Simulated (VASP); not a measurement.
Hf3TiO3: single point with r2SCAN

The system is Hf3TiO3.

```
CELL_PARAMETERS angstrom
4.48143 0.00000 0.00000
0.00000 4.48143 0.00000
0.00000 0.00000 4.48143
ATOMIC_POSITIONS crystal
Hf 0.00000 0.50000 0.50000
Hf 0.50000 0.00000 0.50000
Hf 0.50000 0.50000 0.00000
Ti 0.00000 0.00000 0.00000
O 0.50000 0.00000 0.00000
O 0.00000 0.50000 0.00000
O 0.00000 0.00000 0.50000
```

* Program: VASP 6.6.1
* Task: single point
* Functional: r2SCAN
* Potentials or basis: VASP PAW PBE potentials, release 64 (Hf_pv, Ti_sv, O)
* Cutoff: 660 eV
* k mesh: 8 × 8 × 8
* Occupations: gaussian, width 0.1 eV
* Spin: no spin polarisation

```
Pressure               : -5.8 GPa
Band gap on the k mesh : zero (bands 30 and 31 overlap by 1.23 eV)
```

Levels at points of the mesh, in eV from the Fermi level:
| k point | band 28 | band 29 | band 30 | band 31 | band 32 | band 33 |
| --- | --- | --- | --- | --- | --- | --- |
| (0.00, 0.00, 0.00) | -3.19 | -3.19 | 0.02 | 0.02 | 0.02 | 1.22 |
| (0.50, 0.00, 0.00) | -1.66 | -0.62 | -0.62 | 0.17 | 0.88 | 0.88 |
| (0.50, 0.50, 0.00) | -0.73 | -0.73 | 0.12 | 0.12 | 0.91 | 1.07 |
| (0.50, 0.50, 0.50) | -1.35 | -0.06 | 0.96 | 0.96 | 0.96 | 2.18 |

Wall time 22 min on 1 thread of AMD EPYC 9755 128-Core Processor, with other jobs on the host, peak memory 0.32 GiB.

Caveat: the cell stands under tension; the PAW data sets were made with another functional, which shifts forces and pressure a little; spin-orbit coupling is left out, which moves the levels of the heavy elements.
